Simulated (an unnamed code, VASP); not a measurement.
Nb: VASP beside the unnamed code

INCAR

```
SYSTEM = Nb
  ALGO = Fast
  EDIFF = 1E-6
  ENCUT = 520
  GGA = PS
  ISIF = 2
  ISMEAR = 0
  LASPH = .True.
  LCHARG = .True.
  LELF = .True.
  LREAL = .False.
  LVHAR = .True.
  LWAVE = .False.
  NBANDS = 12
  NELM = 60
  PREC = Accurate
  SIGMA = 0.15
```

KPOINTS

```
k-points
0
Gamma
  22 22 22
  0 0 0
```

File POSCAR:

```
Nb
1.0
    0.0000000000      2.0488624825      2.2537487308
    2.0488624825      0.0000000000      2.2537487308
    2.0488624825      2.0488624825      0.0000000000
Nb
1
Direct
    0.0000000000      0.0000000000      0.0000000000
```

Input for the unnamed code:

```yaml
crystal:
  lattice:
    - [0.0, 2.0488624825, 2.2537487308]
    - [2.0488624825, 0.0, 2.2537487308]
    - [2.0488624825, 2.0488624825, 0.0]
  atoms:
    - { symbol: Nb, position: [0.0, 0.0, 0.0] }
basis:
  ecutwfc: 420
kpoints:
  mp_grid: { grid: [22, 22, 22] }
hamiltonian:
  xc: pbesol
scf:
  occupations: { method: gaussian, width: 0.15 }
output:
  forces: true
  stress: true
  eigenvalues: true
```

Alike in both runs: task single point; functional PBEsol; k mesh 22 × 22 × 22; occupations gaussian, width 0.15 eV; no spin polarisation.

```csv
,VASP,unnamed code
version,VASP 6.6.1,unnamed code
potentials or method,"VASP PAW PBE potentials, release 64 (Nb_sv)","scalar-relativistic, plane waves, PAW"
plane-wave cutoff (eV),520,420
valence electrons in the cell,13,13
```

|  | VASP | unnamed code | unnamed code less VASP |
| --- | --- | --- | --- |
| gap on the k mesh at the Fermi level (eV) | none | none | - |
| pressure (GPa) | -8.4 | -8.1 | +0.29 |
| traceless stress, the component that is largest in VASP (GPa) | 9.49 | 9.55 | +0.060 |

VASP's potentials were made for PBE, not for PBEsol. A gap of «none» marks a metal or a gap that the smearing closes.

Time and hardware:

|  | VASP | unnamed code |
| --- | --- | --- |
| wall time | not given | 10 s |
| run on | 1 core | 1 thread |
| processor | Intel Xeon Platinum 8488C (Sapphire Rapids) | Arm Neoverse V1 |
| launch command | `mpirun -np 1 vasp_std > vasp.out` | `dft run input.yaml --threads 1 --pin off --max-ram 2560MiB --backend cpu --events-out ev --progress --plain --runs-dir out` |

Each time is that of a single run on a shared host, so it is rough. A run may also have computed things that aren't shown. The unnamed code was a development build.
